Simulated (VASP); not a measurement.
# Au (Fm-3m) in VASP: single point with PBEsol

Aim: the single point of Au with PBEsol.

All numbers are computed with VASP 6.6.1; they aren't measurements. Logs are shortened: lines on timing, memory, paths and dates and some standing lists are left out, and cuts for length are marked.

## Step 1: The cell of the first run

Symmetry: Fm-3m, No. 225, cubic system. Conventional cell: a = 4.084 Å, b = 4.084 Å, c = 4.084 Å, α = 90.00°, β = 90.00°, γ = 90.00°. Within 3.8 Å of Au (site symmetry m-3m) lie 12 Au at 2.89 Å.

## Step 2: Single point, PBEsol

The input, INCAR:

```
SYSTEM = Au
PREC     = Accurate       ! precision mode
ENCUT    = 520            ! plane-wave cutoff, eV
EDIFF    = 1E-7           ! SCF threshold, eV
ISMEAR   = -1             ! smearing method
SIGMA    = 0.1            ! smearing width, eV
LREAL    = .FALSE.        ! projectors in reciprocal space
LASPH    = .TRUE.         ! aspherical terms in the spheres
NELM     = 60             ! most SCF steps
ALGO     = Normal         ! electronic algorithm
ISIF     = 2              ! what is computed and relaxed
LWAVE    = .FALSE.        ! write WAVECAR
LCHARG   = .FALSE.        ! write CHGCAR
GGA      = PS             ! functional
NBANDS   = 24             ! bands
```

The input, KPOINTS:

```
Automatic mesh
0
G
  14 14 5
  0 0 0
```

The input, POSCAR:

```
Au
1.0
    0.0000000000      2.0417732432     -2.0417732432
   -2.0417732432      0.0000000000      2.0417732432
    4.0835464863      4.0835464863      4.0835464863
Au
3
Direct
    0.0000000000      0.0000000000      0.0000000000
    0.3333333330      0.6666666670      0.3333333330
    0.6666666670      0.3333333330      0.6666666670
```

Potentials or basis: VASP PAW PBE potentials, release 64 (Au).

Command:

```sh
$ cat potpaw_PBE.64/Au/POTCAR > POTCAR
$ mpirun -np 1 vasp_std > vasp.out
```

OUTCAR:

```text
SYSTEM = Au
   PREC = Accurate
   ENCUT = 520
   EDIFF = 1E-7
   ISMEAR = -1
   LREAL = .FALSE.
   LASPH = .TRUE.
   NELM = 60
   ISIF = 2
   GGA = PS

 ion  position               nearest neighbor table
   1  0.000  0.000  0.000-   2 2.89   3 2.89   3 2.89   2 2.89   3 2.89   2 2.89
   2  0.333  0.667  0.333-   1 2.89   1 2.89   1 2.89   3 2.89   3 2.89   3 2.89
   3  0.667  0.333  0.667-   1 2.89   1 2.89   1 2.89   2 2.89   2 2.89   2 2.89

  LATTYP: Found a hexagonal cell.
 ALAT       =     2.8875034118
 C/A-ratio  =     2.4494897427

  Lattice vectors:

 A1 = (   0.0000000000,   2.0417732432,  -2.0417732432)
 A2 = (  -2.0417732432,   0.0000000000,   2.0417732432)
 A3 = (   4.0835464863,   4.0835464863,   4.0835464863)

Analysis of symmetry for initial positions (statically):
=====================================================================
 Subroutine PRICEL returns following result:

  LATTYP: Found a face centered cubic cell.
 ALAT       =     4.0835464822

  Lattice vectors:

 A1 = (   2.0417732411,   2.0417732411,  -0.0000000000)
 A2 = (  -0.0000000021,   2.0417732411,   2.0417732432)
 A3 = (   2.0417732473,   0.0000000041,   2.0417732432)

   3 primitive cells build up your supercell.

 Routine SETGRP: Setting up the symmetry group for a
 hexagonal supercell.

 Subroutine GETGRP returns: Found 12 space group operations
 (whereof 12 operations were pure point group operations)
 out of a pool of 24 trial point group operations.

The static configuration has the point symmetry D_3d.

Analysis of symmetry for dynamics (positions and initial velocities):
=====================================================================
 Subroutine PRICEL returns following result:

  LATTYP: Found a face centered cubic cell.
 ALAT       =     4.0835464822

  Lattice vectors:

 A1 = (   2.0417732411,   2.0417732411,  -0.0000000000)
 A2 = (  -0.0000000021,   2.0417732411,   2.0417732432)
 A3 = (   2.0417732473,   0.0000000041,   2.0417732432)

   3 primitive cells build up your supercell.

 Routine SETGRP: Setting up the symmetry group for a
 hexagonal supercell.

 Subroutine GETGRP returns: Found 12 space group operations
 (whereof 12 operations were pure point group operations)
 out of a pool of 24 trial point group operations.

The dynamic configuration has the point symmetry D_3d.

 Subroutine INISYM returns: Found 12 space group operations
 (whereof 12 operations are pure point group operations),
 and found     3 'primitive' translations

----------------------------------------------------------------------------------------

                                     Primitive cell

  volume of cell :      17.0236

  direct lattice vectors                    reciprocal lattice vectors
     2.041773241  2.041773241 -0.000000000     0.244885176  0.244885177 -0.244885176
    -0.000000002  2.041773241  2.041773243    -0.244885176  0.244885176  0.244885176
     2.041773247  0.000000004  2.041773243     0.244885176 -0.244885176  0.244885176

  length of vectors
     2.887503409  2.887503410  2.887503415     0.424153567  0.424153567  0.424153567

  position of ions in fractional coordinates (direct lattice)
     0.000000000  0.000000000  0.000000000

  ion indices of the primitive-cell ions
   primitive index   ion index
                 1           1

----------------------------------------------------------------------------------------

 KPOINTS: Automatic mesh

Automatic generation of k-mesh.
 Grid dimensions read from file:
 generate k-points for:   14   14    5

 Generating k-lattice:

  Cartesian coordinates                     Fractional coordinates (reciprocal lattice)
    -0.011661199  0.023322398 -0.011661199     0.071428571  0.000000000  0.000000000
    -0.023322398  0.011661199  0.011661199     0.000000000  0.071428571  0.000000000
     0.016325678  0.016325678  0.016325678     0.000000000  0.000000000  0.200000000

  Length of vectors
     0.028563987  0.028563987  0.028276904

  Shift w.r.t. Gamma in fractional coordinates (k-lattice)
     0.000000000  0.000000000  0.000000000

 Subroutine IBZKPT returns following result:
 ===========================================

 Found    104 irreducible k-points:

 Following reciprocal coordinates:
            Coordinates               Weight
  0.000000  0.000000  0.000000      1.000000
  0.071429  0.000000  0.000000      6.000000
  0.142857  0.000000  0.000000      6.000000
  0.214286  0.000000  0.000000      6.000000
  0.285714  0.000000  0.000000      6.000000
  0.357143  0.000000  0.000000      6.000000
[... 16 lines left out ...]
  0.285714  0.285714  0.000000      6.000000
  0.357143  0.285714  0.000000      6.000000
 [... further k-points ...]
   k-points           NKPTS =    104   k-points in BZ     NKDIM =    104   number of bands    NBANDS=     24
   number of dos      NEDOS =    301   number of ions     NIONS =      3
   total plane-waves  NPLWV =  31104
   dimension x,y,z NGX =    24 NGY =   24 NGZ =   54
   dimension x,y,z NGXF=    48 NGYF=   48 NGZF=  108
   ions per type =               3
   NGX,Y,Z   is equivalent  to a cutoff of  13.82, 13.82, 12.69 a.u.
   NGXF,Y,Z  is equivalent  to a cutoff of  27.64, 27.64, 25.38 a.u.
 SYSTEM =  Au
   PREC   = accura    normal or accurate (medium, high low for compatibility)
   ISTART =      0    job   : 0-new  1-cont  2-samecut
   ICHARG =      2    charge: 1-file 2-atom 10-const
   ISPIN  =      1    spin polarized calculation?
   LNONCOLLINEAR =      F non collinear calculations
   LSORBIT =      F    spin-orbit coupling
   LASPH  =      T    aspherical Exc in radial PAW
   ENCUT  =  520.0 eV  38.22 Ry    6.18 a.u.   5.37  5.37 13.15*2*pi/ulx,y,z
   NELM   =     60;   NELMIN=  2; NELMDL= -5     # of ELM steps
   EDIFF  = 0.1E-06   stopping-criterion for ELM
   LREAL  =      F    real-space projection
   EDIFFG = 0.1E-05   stopping-criterion for IOM
   NSW    =      0    number of steps for IOM
   IBRION =     -1    ionic relax: 0-MD 1-quasi-New 2-CG
   NFREE  =      0    steps in history (QN), initial steepest desc. (CG)
   ISIF   =      2    stress and relaxation
   ISYM   =      2    0-nonsym 1-usesym 2-fastsym
   POTIM  = 0.5000    time-step for ionic-motion
   TEBEG  =    0.0;   TEEND  =   0.0 temperature during run
   PSTRESS=    0.0 pullay stress
   NELECT =      33.0000    total number of electrons
   NUPDOWN=      -1.0000    fix difference up-down
   EMIN   =  10.00;   EMAX   =-10.00  energy-range for DOS
   EFERMI =   0.00;   METHOD = LEGACY
   ISMEAR =    -1;   SIGMA  =   0.10  broadening in eV -4-tet -1-fermi 0-gaus
   EFERMI_NEDOS =   21; number of points for ismear=-14 and -15
   IALGO  =     38    algorithm
   IMIX   =      4    mixing-type and parameters
     AMIX     =   0.40;   BMIX     =  1.00
     AMIX_MAG =   1.60;   BMIX_MAG =  1.00
  volume/ion in A,a.u.               =      17.02       114.88
  Fermi-wavevector in a.u.,A,eV,Ry     =   1.415321  2.674568 27.254278  2.003133
  Thomas-Fermi vector in A             =   2.536771
   LORBIT       =      0    0 simple, 1 ext, 2 COOP (PROOUT), +10 PAW based schemes
   GGA     = PS    functional components
   LHFCALC =     F    Hartree Fock is set to
   AEXX    =    0.0000 exact exchange contribution
   IVDW    =     0    specifies the selected vdW correction
   LEPSILON=     F    determine dielectric tensor
   LRPA    =     F    only Hartree local field effects (RPA)
 non-spin polarized calculation
  energy-cutoff  :      520.00
  volume of cell :       51.07
 maximum number of plane-waves:      1412
 NGX is ok and might be reduce to    24

 number of electron      33.0000004 magnetization

 Free energy of the ion-electron system (eV)
  ---------------------------------------------------
  ext. energy  EPLUGINS =         0.00000000
  ---------------------------------------------------
  free energy    TOTEN  =       -11.78258383 eV

  energy without entropy =      -11.75259086  energy(sigma->0) =      -11.76758734

 E-fermi :   9.2904     XC(G=0): -12.8914

 val. band max:        9.2880090636   @ k =   0.3571   0.1429   0.4000
 cond. band min:       9.3109487261   @ k =   0.2143   0.1429  -0.0000
 fundamental gap:      0.0229396625
 Fermi energy:         9.2904099679

 k-point     1 :       0.0000    0.0000    0.0000
  band No.  band energies     occupation
      1      -0.6363      2.00000
      2       1.7860      2.00000
      3       1.7860      2.00000
      4       4.6087      2.00000
      5       4.6104      2.00000
      6       4.6104      2.00000
[... 16 lines left out ...]
     23      24.1301      0.00000
     24      27.7949      0.00000

 k-point     2 :       0.0714    0.0000    0.0000
  band No.  band energies     occupation
      1      -0.4779      2.00000
      2       1.9291      2.00000
      3       1.9360      2.00000
      4       4.5493      2.00000
      5       4.6655      2.00000
      6       4.6723      2.00000
[... 16 lines left out ...]
     23      24.2586      0.00000
     24      26.3198      0.00000

 k-point     3 :       0.1429    0.0000    0.0000
  band No.  band energies     occupation
      1      -0.0192      2.00000
      2       2.2951      2.00000
      3       2.3659      2.00000
      4       4.3216      2.00000
      5       4.3936      2.00000
      6       4.4193      2.00000
[... 16 lines left out ...]
     23      24.4189      0.00000
     24      24.9717      0.00000
[... 514 lines left out ...]
 k-point    23 :       0.2857    0.2857    0.0000
  band No.  band energies     occupation
      1       2.9979      2.00000
      2       2.9979      2.00000
      3       3.3396      2.00000
      4       3.7035      2.00000
      5       3.7035      2.00000
      6       4.2425      2.00000
[... 16 lines left out ...]
     23      17.7812      0.00000
     24      17.8610      0.00000

 k-point    24 :       0.3571    0.2857    0.0000
  band No.  band energies     occupation
      1       2.9534      2.00000
      2       3.1976      2.00000
      3       3.1976      2.00000
      4       3.6741      2.00000
      5       4.0138      2.00000
      6       4.0138      2.00000
[... 16 lines left out ...]
     23      17.3331      0.00000
     24      17.3331      0.00000

 [... further k-points ...]

------------------------ aborting loop because EDIFF is reached ----------------------------------------

  FORCE on cell =-STRESS in cart. coord.  units (eV):
  Direction    XX          YY          ZZ          XY          YZ          ZX
  --------------------------------------------------------------------------------------
  -------------------------------------------------------------------------------------
  Total       -0.1074734     -0.1074734     -0.1074734     -0.0803411     -0.0803411     -0.0803411
  in kB       -3.3716135     -3.3716135     -3.3716135     -2.5204282     -2.5204282     -2.5204282
  external PRESSURE =      -3.3716135 kB  Pullay stress =       0.0000000 kB

 VOLUME and BASIS-vectors are now :
 -----------------------------------------------------------------------------
  energy-cutoff  :      520.00
  volume of cell :       51.07
      direct lattice vectors                 reciprocal lattice vectors
     0.000000000  2.041773243 -2.041773243    -0.163256784  0.326513568 -0.163256784
    -2.041773243  0.000000000  2.041773243    -0.326513568  0.163256784  0.163256784
     4.083546486  4.083546486  4.083546486     0.081628392  0.081628392  0.081628392

 POSITION                                       TOTAL-FORCE (eV/Angst)
 -----------------------------------------------------------------------------------
      0.00000      0.00000      0.00000         0.000000     -0.000000     -0.000000
     -0.00000      2.04177      2.04177        -0.000000     -0.000000      0.000000
      2.04177      4.08355      2.04177        -0.000000      0.000000     -0.000000
 -----------------------------------------------------------------------------------
    total drift:                               -0.000000     -0.000000     -0.000000

  FREE ENERGIE OF THE ION-ELECTRON SYSTEM (eV)
  ---------------------------------------------------
  free  energy   TOTEN  =       -11.7825838270 eV

  energy  without entropy=      -11.7525908594  energy(sigma->0) =      -11.76758734
```

Run time: 93 s. Hardware: 1 thread of Intel Xeon Platinum 8259CL at 2.50GHz (Skylake/Cascade Lake), shared host; peak memory 0.24 GiB.

Results:

- Free energy: -11.7826 eV
- Pressure: -0.3 GPa
- Band gap on the k mesh: zero (an odd number of electrons rules out a gap without spin polarisation)

Caveat: the PAW data sets were made with another functional, which shifts forces and pressure a little; spin-orbit coupling is left out, which moves the levels of the heavy elements.

The gap in the log of VASP goes by the Fermi energy; the results here count the filled bands.